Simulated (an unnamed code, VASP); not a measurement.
**One calculation of YbSe2, two programs**

File INCAR:

```
ALGO = Normal
EDIFF = 1E-7
ENCUT = 520
GGA = CA
ISIF = 2
ISMEAR = 0
ISPIN = 2
LASPH = True
LCHARG = False
LMAXMIX = 6
LORBIT = 11
LREAL = False
LWAVE = False
MAGMOM = 0.05 0 0
NBANDS = 29
NELM = 150
PREC = Accurate
SIGMA = 0.05
```

KPOINTS

```
k-points
0
Gamma
  10 10 10
```

File POSCAR:

```
YbSe2
1.0
    0.0000000000      3.4085997213      3.4085997213
    3.4085997213      0.0000000000      3.4085997213
    3.4085997213      3.4085997213      0.0000000000
Yb Se
1 2
Direct
    0.0000000000      0.0000000000      0.0000000000
    0.2500000000      0.2500000000      0.2500000000
    0.7500000000      0.7500000000      0.7500000000
```

Input for the unnamed code:

```yaml
crystal:
  lattice:
    - [0.0, 3.4085997213, 3.4085997213]
    - [3.4085997213, 0.0, 3.4085997213]
    - [3.4085997213, 3.4085997213, 0.0]
  atoms:
    - { symbol: Yb, position: [0.0, 0.0, 0.0], spin: 0.05 }
    - { symbol: Se, position: [0.25, 0.25, 0.25] }
    - { symbol: Se, position: [0.75, 0.75, 0.75] }
basis:
  ecutwfc: 420
  ecutrho_ratio: 4
kpoints:
  mp_grid: { grid: [10, 10, 10] }
hamiltonian:
  xc: lda
scf:
  occupations: { method: gaussian, width: 0.05 }
  lower_state_search: "off"
output:
  forces: true
  stress: true
  eigenvalues: true
  populations: true
  hubbard: { sites: [{ species: Yb, l: f }] }
magnetization:
  spin_polarized: true
checkpoint:
  read: start.run
  write: ck
  compress: false
  write_wavefunctions: false
  write_every: 100000
```

Alike in both runs: task single point; functional LDA; k mesh 10 × 10 × 10; occupations gaussian, width 0.05 eV; collinear spin.

```csv
,VASP,unnamed code
version,VASP 6.6.1,unnamed code
potentials or method,"VASP PAW PBE potentials, release 64 (Yb, Se)","scalar-relativistic, plane waves, PAW"
plane-wave cutoff (eV),520,420
valence electrons in the cell,36,56
```

|  | VASP | unnamed code | unnamed code less VASP |
| --- | --- | --- | --- |
| gap on the k mesh at the Fermi level (eV) | none | none | - |
| pressure (GPa) | -4.8 | -4.9 | -0.17 |
| net moment per atom (μB) | 0.00 | 0.00 | -0.001 |

VASP's potentials were made for PBE, not for LDA. LDA's correlation is that of Perdew and Zunger in VASP and of Perdew and Wang (1992) in the unnamed code. A gap of «none» marks a metal or a gap that the smearing closes. VASP's potentials hold 36 valence electrons a cell and the unnamed code's 56, so a difference there can come from the potentials and not from the codes. The unnamed code's warnings: seeded moment not kept.

Spin-orbit coupling is off throughout.

How long it took:

- unnamed code: 14 s of wall time on 2 threads of an Arm Neoverse V1, started by `dft run input.yaml --threads 2 --pin off --max-ram 2662MiB --backend cpu --events-out ev --progress --plain --runs-dir out`.

Each time is that of a single run on a shared host, so it is rough. A time includes anything else that the run computed. The unnamed code was a development build. These times show the scale of the cost.
